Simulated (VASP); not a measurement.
Wanted: the native input for a VASP 6.6.1 run.

| Item | Value |
| --- | --- |
| Task | single point |
| Functional | PBE |
| Potentials or basis | VASP PAW PBE potentials, release 64 (Al, Ga_d, As) |
| Cutoff | 520 eV |
| k mesh | 6 × 6 × 1 |
| Occupations | gaussian, width 0.1 eV |
| Spin | no spin polarisation |
| Dipole correction | no |
| Further INCAR settings | ALGO = Normal; EDIFF = 1e-07; NBANDS = 56 |

The structure of AlGa2As3 lies in POSCAR:

```
AlGa2As3
1.0
    4.0409122560      0.0000000000      0.0000000000
   -2.0204561280      3.4995326682      0.0000000000
    0.0000000000      0.0000000000     19.9386178590
Al Ga As
2 4 6
Direct
    0.3333333333      0.6666666667      0.3328810787
    0.6666666667      0.3333333333      0.8328810787
    0.3333333333      0.6666666667      0.6668559453
    0.3333333333      0.6666666667      0.9999608427
    0.6666666667      0.3333333333      0.1668559453
    0.6666666667      0.3333333333      0.4999608427
    0.3333333333      0.6666666667      0.1248158050
    0.3333333333      0.6666666667      0.4576778069
    0.3333333333      0.6666666667      0.7918085114
    0.6666666667      0.3333333333      0.2918085114
    0.6666666667      0.3333333333      0.6248158050
    0.6666666667      0.3333333333      0.9576778069
```

One way to write it, as run:

INCAR

```
SYSTEM = AlGa2As3
PREC     = Accurate       ! precision mode
ENCUT    = 520            ! plane-wave cutoff, eV
EDIFF    = 1E-7           ! SCF threshold, eV
ISMEAR   = 0              ! smearing method
SIGMA    = 0.1            ! smearing width, eV
LREAL    = .False.        ! projectors in reciprocal space
LASPH    = .True.         ! aspherical terms in the spheres
NELM     = 60             ! most SCF steps
ALGO     = Normal         ! electronic algorithm
ISIF     = 2              ! what is computed and relaxed
LWAVE    = .False.        ! write WAVECAR
LCHARG   = .True.         ! write CHGCAR
GGA      = PE             ! functional
LELF     = .True.         ! ELF
LVHAR    = .True.       
NBANDS   = 56             ! bands
```

KPOINTS

```
regular mesh
0
Gamma
  6 6 1
  0 0 0
```

Potentials or basis: VASP PAW PBE potentials, release 64 (Al, Ga_d, As).

Run with:

```console
$ cat potpaw_PBE.64/Al/POTCAR potpaw_PBE.64/Ga_d/POTCAR potpaw_PBE.64/As/POTCAR > POTCAR
$ mpirun -np 1 vasp_std > vasp.out
```

Results of the run:

| Quantity | Value |
| --- | --- |
| Pressure | 0.5 GPa |
| Largest force | 0.021 eV/Å |
| Band gap on the k mesh | 0.56 eV |

Caveat: semilocal functionals underestimate gaps, and a narrow one can read as zero.

Run time: 4.8 min on 1 thread of Intel Xeon 8481C (shared host), peak memory 0.39 GiB.
